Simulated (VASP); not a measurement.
A run of VASP 6.6.1:

The input POSCAR:

```
NiS
1.0
    4.7990928100      2.7707575300      1.0493904700
   -4.7990928100      2.7707575300      1.0493904700
    0.0000000000     -5.5415150500      1.0493904700
S Ni
3 3
Direct
    0.7140000000      0.7140000000      0.3610000000
    0.3610000000      0.7140000000      0.7140000000
    0.7140000000      0.3610000000      0.7140000000
    0.0000000000      0.0000000000      0.2640000000
    0.2640000000      0.0000000000      0.0000000000
    0.0000000000      0.2640000000      0.0000000000
```

Contents of INCAR.step1:

```
  PREC = Accurate
  ENCUT = 520
  ISMEAR = -1
  SIGMA = 0.05
  LREAL = False
  LASPH = True
  NELM = 150
  ISPIN = 2
  MAGMOM = 0 0 0 2 2 2
  LMAXMIX = 4
  LDAU = True
  LDAUTYPE = 2
  LDAUL = -1 2
  LDAUU = 0 3.5
  LDAUJ = 0 0
  NBANDS = 37
  GGA = PE
  ALGO = Normal
  EDIFF = 1E-4
  LWAVE = True
  LCHARG = False
```

Contents of INCAR.step2:

```
  PREC = Accurate
  ENCUT = 520
  EDIFF = 1E-7
  ISMEAR = -1
  SIGMA = 0.05
  LREAL = False
  LASPH = True
  NELM = 150
  ALGO = Normal
  ISIF = 2
  LWAVE = False
  LCHARG = True
  ISPIN = 2
  MAGMOM = 0 0 0 2 2 2
  LORBIT = 11
  LMAXMIX = 4
  LDAU = True
  LDAUTYPE = 2
  LDAUL = -1 2
  LDAUU = 0 3.5
  LDAUJ = 0 0
  LDAUPRINT = 1
  METAGGA = R2SCAN
  LMIXTAU = True
  LELF = True
  LVHAR = True
  NBANDS = 37
  ISTART = 1
```

Contents of KPOINTS:

```
regular mesh
0
Gamma
  5 5 5
```

Potentials or basis: VASP PAW PBE potentials, release 64 (S, Ni).

Command:

```bash
$ cat potpaw_PBE.64/S/POTCAR potpaw_PBE.64/Ni/POTCAR > POTCAR
$ cp INCAR.step1 INCAR
$ mpirun -np 1 vasp_std > vasp.out
$ cp INCAR.step2 INCAR
$ mpirun -np 1 vasp_std > vasp.out
```

Hardware: 1 thread of Intel(R) Xeon(R) Platinum 8559C (Emerald Rapids), with other jobs on the host.

Question: Estimate the wall time of this run.

Answer: Wall time 24 min on 1 thread of Intel(R) Xeon(R) Platinum 8559C (Emerald Rapids), with other jobs on the host, peak memory 0.42 GiB. Counts: k points 19.
